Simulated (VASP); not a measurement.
# MgSe (F-43m) in VASP: a series of runs, part 2 of 2

VASP 6.6.1.

### Step 4. Single point, slater exchange, lda correlation

This run uses another cell than the first one, of 28.26 Å³/atom.

Input file INCAR:

```
PREC = Accurate
ENCUT = 600
EDIFF = 1E-6
ISMEAR = 0
SIGMA = 0.01
LREAL = False
LASPH = True
NELM = 120
ALGO = Normal
ISIF = 2
LWAVE = False
LCHARG = True
GGA = LIBXC
LIBXC1 = LDA_X
LIBXC2 = LDA_C_PW
LELF = True
LVHAR = True
NBANDS = 11
GGA_COMPAT = False
```

Input file KPOINTS:

```
Automatic mesh
0
Gamma
  5 5 5
```

Input file POSCAR:

```
MgSe
1.0
    0.0000000000      3.0460769624      3.0460769624
    3.0460769624      0.0000000000      3.0460769624
    3.0460769624      3.0460769624      0.0000000000
Mg Se
1 1
Direct
    0.0000000000      0.0000000000      0.0000000000
    0.2500000000      0.2500000000      0.2500000000
```

Potentials or basis: VASP PAW PBE potentials, release 64 (Mg, Se).

Command:

```bash
$ cat potpaw_PBE.64/Mg/POTCAR potpaw_PBE.64/Se/POTCAR > POTCAR
$ mpirun -np 1 vasp_std > vasp.out
```

OUTCAR:

```text
PREC = Accurate
   ENCUT = 600
   EDIFF = 1E-6
   ISMEAR = 0
   LREAL = False
   LASPH = True
   NELM = 120
   ISIF = 2
   GGA = LIBXC

 ion  position               nearest neighbor table
   1  0.000  0.000  0.000-   2 2.64   2 2.64   2 2.64   2 2.64
   2  0.250  0.250  0.250-   1 2.64   1 2.64   1 2.64   1 2.64

  LATTYP: Found a face centered cubic cell.
 ALAT       =     6.0921539248

  Lattice vectors:

 A1 = (   0.0000000000,   3.0460769624,   3.0460769624)
 A2 = (   3.0460769624,   0.0000000000,   3.0460769624)
 A3 = (   3.0460769624,   3.0460769624,   0.0000000000)

Analysis of symmetry for initial positions (statically):
=====================================================================
 Subroutine PRICEL returns:
 Original cell was already a primitive cell.

 Routine SETGRP: Setting up the symmetry group for a
 face centered cubic supercell.

 Subroutine GETGRP returns: Found 24 space group operations
 (whereof 24 operations were pure point group operations)
 out of a pool of 48 trial point group operations.

The static configuration has the point symmetry T_d .

Analysis of symmetry for dynamics (positions and initial velocities):
=====================================================================
 Subroutine PRICEL returns:
 Original cell was already a primitive cell.

 Routine SETGRP: Setting up the symmetry group for a
 face centered cubic supercell.

 Subroutine GETGRP returns: Found 24 space group operations
 (whereof 24 operations were pure point group operations)
 out of a pool of 48 trial point group operations.

The dynamic configuration has the point symmetry T_d .

 Subroutine INISYM returns: Found 24 space group operations
 (whereof 24 operations are pure point group operations),
 and found     1 'primitive' translations

----------------------------------------------------------------------------------------

                                     Primitive cell

  volume of cell :      56.5266

  direct lattice vectors                    reciprocal lattice vectors
     0.000000000  3.046076962  3.046076962    -0.164145557  0.164145557  0.164145557
     3.046076962  0.000000000  3.046076962     0.164145557 -0.164145557  0.164145557
     3.046076962  3.046076962  0.000000000     0.164145557  0.164145557 -0.164145557

  length of vectors
     4.307803352  4.307803352  4.307803352     0.284308445  0.284308445  0.284308445

  position of ions in fractional coordinates (direct lattice)
     0.000000000  0.000000000  0.000000000
     0.250000000  0.250000000  0.250000000

  ion indices of the primitive-cell ions
   primitive index   ion index
                 1           1
                 2           2

----------------------------------------------------------------------------------------

 KPOINTS: Automatic mesh

Automatic generation of k-mesh.
 Grid dimensions read from file:
 generate k-points for:    5    5    5

 Generating k-lattice:

  Cartesian coordinates                     Fractional coordinates (reciprocal lattice)
    -0.032829111  0.032829111  0.032829111     0.200000000  0.000000000  0.000000000
     0.032829111 -0.032829111  0.032829111     0.000000000  0.200000000  0.000000000
     0.032829111  0.032829111 -0.032829111     0.000000000  0.000000000  0.200000000

  Length of vectors
     0.056861689  0.056861689  0.056861689

  Shift w.r.t. Gamma in fractional coordinates (k-lattice)
     0.000000000  0.000000000  0.000000000

 Subroutine IBZKPT returns following result:
 ===========================================

 Found     10 irreducible k-points:

 Following reciprocal coordinates:
            Coordinates               Weight
  0.000000  0.000000  0.000000      1.000000
  0.200000  0.000000  0.000000      8.000000
  0.400000  0.000000  0.000000      8.000000
  0.200000  0.200000  0.000000      6.000000
  0.400000  0.200000  0.000000     24.000000
 -0.400000  0.200000  0.000000     24.000000
 -0.200000  0.200000  0.000000     12.000000
  0.400000  0.400000  0.000000      6.000000
 -0.400000  0.400000  0.000000     12.000000
 -0.400000  0.400000  0.200000     24.000000
   k-points           NKPTS =     10   k-points in BZ     NKDIM =     10   number of bands    NBANDS=     11
   number of dos      NEDOS =    301   number of ions     NIONS =      2
   total plane-waves  NPLWV =  46656
   dimension x,y,z NGX =    36 NGY =   36 NGZ =   36
   dimension x,y,z NGXF=    72 NGYF=   72 NGZF=   72
   ions per type =               1   1
   NGX,Y,Z   is equivalent  to a cutoff of  13.89, 13.89, 13.89 a.u.
   NGXF,Y,Z  is equivalent  to a cutoff of  27.79, 27.79, 27.79 a.u.
 SYSTEM =  unknown system
   PREC   = accura    normal or accurate (medium, high low for compatibility)
   ISTART =      0    job   : 0-new  1-cont  2-samecut
   ICHARG =      2    charge: 1-file 2-atom 10-const
   ISPIN  =      1    spin polarized calculation?
   LNONCOLLINEAR =      F non collinear calculations
   LSORBIT =      F    spin-orbit coupling
   LASPH  =      T    aspherical Exc in radial PAW
   ENCUT  =  600.0 eV  44.10 Ry    6.64 a.u.   8.60  8.60  8.60*2*pi/ulx,y,z
   NELM   =    120;   NELMIN=  2; NELMDL= -5     # of ELM steps
   EDIFF  = 0.1E-05   stopping-criterion for ELM
   LREAL  =      F    real-space projection
[... 7 lines left out ...]
   TEBEG  =    0.0;   TEEND  =   0.0 temperature during run
   PSTRESS=    0.0 pullay stress
   NELECT =       8.0000    total number of electrons
   NUPDOWN=      -1.0000    fix difference up-down
   EMIN   =  10.00;   EMAX   =-10.00  energy-range for DOS
   EFERMI =   0.00;   METHOD = LEGACY
   ISMEAR =     0;   SIGMA  =   0.01  broadening in eV -4-tet -1-fermi 0-gaus
   EFERMI_NEDOS =   21; number of points for ismear=-14 and -15
   IALGO  =     38    algorithm
   IMIX   =      4    mixing-type and parameters
     AMIX     =   0.40;   BMIX     =  1.00
     AMIX_MAG =   1.60;   BMIX_MAG =  1.00
  volume/ion in A,a.u.               =      28.26       190.73
  Fermi-wavevector in a.u.,A,eV,Ry     =   0.853141  1.612202  9.902986  0.727849
  Thomas-Fermi vector in A             =   1.969537
   LORBIT       =      0    0 simple, 1 ext, 2 COOP (PROOUT), +10 PAW based schemes
   GGA     = LIBXC    functional components
   LHFCALC =     F    Hartree Fock is set to
   AEXX    =    0.0000 exact exchange contribution
   IVDW    =     0    specifies the selected vdW correction
   LEPSILON=     F    determine dielectric tensor
   LRPA    =     F    only Hartree local field effects (RPA)
 non-spin polarized calculation
 Gauss-broadening in eV      SIGMA  =   0.01
  energy-cutoff  :      600.00
  volume of cell :       56.53
 maximum number of plane-waves:      1917
 NGX is ok and might be reduce to    36
   NGX = 17   NGY = 17   NGZ = 17

 number of electron       7.9999999 magnetization

 Free energy of the ion-electron system (eV)
  ---------------------------------------------------
  ext. energy  EPLUGINS =         0.00000000
  ---------------------------------------------------
  free energy    TOTEN  =        -8.34519164 eV

  energy without entropy =       -8.34519164  energy(sigma->0) =       -8.34519164

 E-fermi :   0.1411     XC(G=0):  -8.2359

 val. band max:        0.0275822531   @ k =   0.0000   0.0000   0.0000
 cond. band min:       2.1171393470   @ k =   0.0000   0.0000   0.0000
 fundamental gap:      2.0895570939
 Fermi energy:         0.1410596745

 k-point     1 :       0.0000    0.0000    0.0000
  band No.  band energies     occupation
      1     -11.4283      2.00000
      2       0.0276      2.00000
      3       0.0276      2.00000
      4       0.0276      2.00000
      5       2.1171      0.00000
      6       6.8407      0.00000
      7       6.8407      0.00000
      8       6.8407      0.00000
      9      10.0906      0.00000
     10      10.0906      0.00000
     11      10.9185      0.00000
[... 113 lines left out ...]
 k-point    10 :      -0.4000    0.4000    0.2000
  band No.  band energies     occupation
      1     -10.8478      2.00000
      2      -2.4468      2.00000
      3      -1.5629      2.00000
      4      -0.9609      2.00000
      5       4.9742      0.00000
      6       6.0778      0.00000
      7       6.7139      0.00000
      8       8.7866      0.00000
      9       9.9910      0.00000
     10      11.2503      0.00000
     11      13.9067      0.00000

------------------------ aborting loop because EDIFF is reached ----------------------------------------

  FORCE on cell =-STRESS in cart. coord.  units (eV):
  Direction    XX          YY          ZZ          XY          YZ          ZX
  --------------------------------------------------------------------------------------
  -------------------------------------------------------------------------------------
  Total       -1.5509984     -1.5509984     -1.5509984      0.0000000     -0.0000000      0.0000000
  in kB      -43.9611769    -43.9611769    -43.9611769      0.0000000     -0.0000000      0.0000000
  external PRESSURE =     -43.9611769 kB  Pullay stress =       0.0000000 kB

 VOLUME and BASIS-vectors are now :
 -----------------------------------------------------------------------------
  energy-cutoff  :      600.00
  volume of cell :       56.53
      direct lattice vectors                 reciprocal lattice vectors
     0.000000000  3.046076962  3.046076962    -0.164145557  0.164145557  0.164145557
     3.046076962  0.000000000  3.046076962     0.164145557 -0.164145557  0.164145557
     3.046076962  3.046076962  0.000000000     0.164145557  0.164145557 -0.164145557

 POSITION                                       TOTAL-FORCE (eV/Angst)
 -----------------------------------------------------------------------------------
      0.00000      0.00000      0.00000         0.000000      0.000000     -0.000000
      1.52304      1.52304      1.52304        -0.000000     -0.000000      0.000000
 -----------------------------------------------------------------------------------
    total drift:                                0.000000      0.000000      0.000000

  FREE ENERGIE OF THE ION-ELECTRON SYSTEM (eV)
  ---------------------------------------------------
  free  energy   TOTEN  =        -8.3451916389 eV

  energy  without entropy=       -8.3451916389  energy(sigma->0) =       -8.34519164
```

OSZICAR:

```text
N       E                     dE             d eps       ncg     rms          rms(c)
DAV:   1     0.254494853677E+02    0.25449E+02   -0.31832E+03   228   0.599E+02
DAV:   2    -0.685402126870E+01   -0.32304E+02   -0.30743E+02   263   0.977E+01
DAV:   3    -0.878502362626E+01   -0.19310E+01   -0.19287E+01   271   0.261E+01
DAV:   4    -0.879870104411E+01   -0.13677E-01   -0.13677E-01   247   0.261E+00
DAV:   5    -0.879882109010E+01   -0.12005E-03   -0.12005E-03   273   0.248E-01    0.276E+00
DAV:   6    -0.839676695213E+01    0.40205E+00   -0.91007E-01   235   0.318E+00    0.146E+00
DAV:   7    -0.834768121170E+01    0.49086E-01   -0.24661E-01   256   0.175E+00    0.857E-01
DAV:   8    -0.834560736485E+01    0.20738E-02   -0.10635E-02   238   0.506E-01    0.307E-01
DAV:   9    -0.834519277866E+01    0.41459E-03   -0.98317E-04   259   0.127E-01    0.149E-01
DAV:  10    -0.834519073932E+01    0.20393E-05   -0.23713E-04   250   0.634E-02    0.141E-02
DAV:  11    -0.834519200035E+01   -0.12610E-05   -0.21337E-06   262   0.857E-03    0.191E-02
DAV:  12    -0.834519163890E+01    0.36145E-06   -0.18654E-06   228   0.528E-03
   1 F= -.83451916E+01 E0= -.83451916E+01  d E =-.161043E-59
```

Wall time 9.8 s (1 thread of AMD EPYC 7R13 (Zen 3), shared host); peak memory 0.17 GiB.

What came out:

```yaml
Free_energy: -8.3452 eV
Pressure: -4.4 GPa
Band_gap_on_the_k_mesh: 2.09 eV
```

Levels at points of the mesh, in eV from the valence-band top:
| k point | band 1 | band 2 | band 3 | band 4 | band 5 | band 6 | band 7 | band 8 | band 9 |
| --- | --- | --- | --- | --- | --- | --- | --- | --- | --- |
| (0.00, 0.00, 0.00) | -11.46 | 0.00 | 0.00 | 0.00 | 2.09 | 6.81 | 6.81 | 6.81 | 10.06 |

Caveat: the cell stands under tension; the PAW data sets were made with another functional, which shifts forces and pressure a little.

### Step 5. Summary

| cell | gap on the mesh (eV) | pressure (GPa) |
| --- | --- | --- |
| a = 4.236 Å, angles 60.0°, 2 atoms | 2.30 | -2.6 |
| a = 4.272 Å, angles 60.0°, 2 atoms | 2.19 | -3.6 |
| a = 4.308 Å, angles 60.0°, 2 atoms | 2.09 | -4.4 |

Alike in all rows: task single point; level slater exchange, lda correlation; potentials or basis VASP PAW PBE potentials, release 64 (Mg, Se); no spin polarisation; k mesh 5 × 5 × 5; cutoff (eV) 600; smearing gaussian 0.01 eV.

Caveats: the PAW data sets were made with another functional, which shifts forces and pressure a little; the cell stands under tension (at least some runs).

Total energies depend on the potentials used, so only differences within one code and one set of settings carry meaning.
